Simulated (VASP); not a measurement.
**HC12: single point with PBE**

System: HC12, a wire with vacuum.

```
C H
1.0
     4.93269    0.00000    0.00000
    -1.23317    8.78588    0.00000
     0.00000    0.00000   20.29071
C H
12 1
Direct
  0.01970 0.07880 0.19713
  0.51970 0.07880 0.19713
  0.27463 0.09850 0.23117
  0.77463 0.09850 0.23117
  0.28448 0.13790 0.29924
  0.78448 0.13790 0.29924
  0.03930 0.15720 0.33240
  0.53930 0.15720 0.33240
  0.04968 0.19872 0.40354
  0.54968 0.19872 0.40354
  0.30407 0.21631 0.43324
  0.80407 0.21631 0.43324
  0.55407 0.21631 0.48788
```

```yaml
Program: VASP 6.6.1
Task: single point
Functional: PBE
Potentials_or_basis: VASP PAW PBE potentials, release 64 (C, H)
Cutoff: 520 eV
k_mesh: 6 × 3 × 1
Occupations: gaussian, width 0.1 eV
Spin: no spin polarisation
Dipole_correction: yes
Further_INCAR_settings: ALGO = Normal; EDIFF = 1e-06; NBANDS = 36
```

| Property | Result |
| --- | --- |
| Largest force | 4.848 eV/Å |
| Band gap on the k mesh | zero (an odd number of electrons rules out a gap without spin polarisation) |

Forces on the atoms (eV/Å):
```
C    0.000  0.529  2.151
C    0.000  0.557  2.349
C    0.009 -0.930 -3.763
C   -0.009 -0.930 -3.763
C    0.166  0.325  1.322
C   -0.167  0.325  1.322
C    0.000  0.174  0.438
C    0.000  0.209  0.178
C    0.000 -0.176 -0.552
C    0.000 -0.728 -4.793
C    2.280  0.037  2.552
C   -2.279  0.037  2.552
H    0.000  0.572  0.007
```

Levels at points of the mesh, in eV from the Fermi level:
| k point | band 22 | band 23 | band 24 | band 25 | band 26 | band 27 |
| --- | --- | --- | --- | --- | --- | --- |
| (0.00, 0.00, 0.00) | -1.37 | -0.48 | -0.36 | 0.17 | 0.85 | 0.95 |
| (0.50, 0.00, 0.00) | -1.48 | -1.19 | -0.12 | -0.10 | -0.01 | 3.15 |

Run time: 7.1 min on 1 thread of Intel(R) Xeon(R) 6975P-C (Granite Rapids), on a shared host, peak memory 0.97 GiB.

Caveat: an odd number of electrons without spin polarisation forces a metal; a magnetic or distorted state may lie lower.
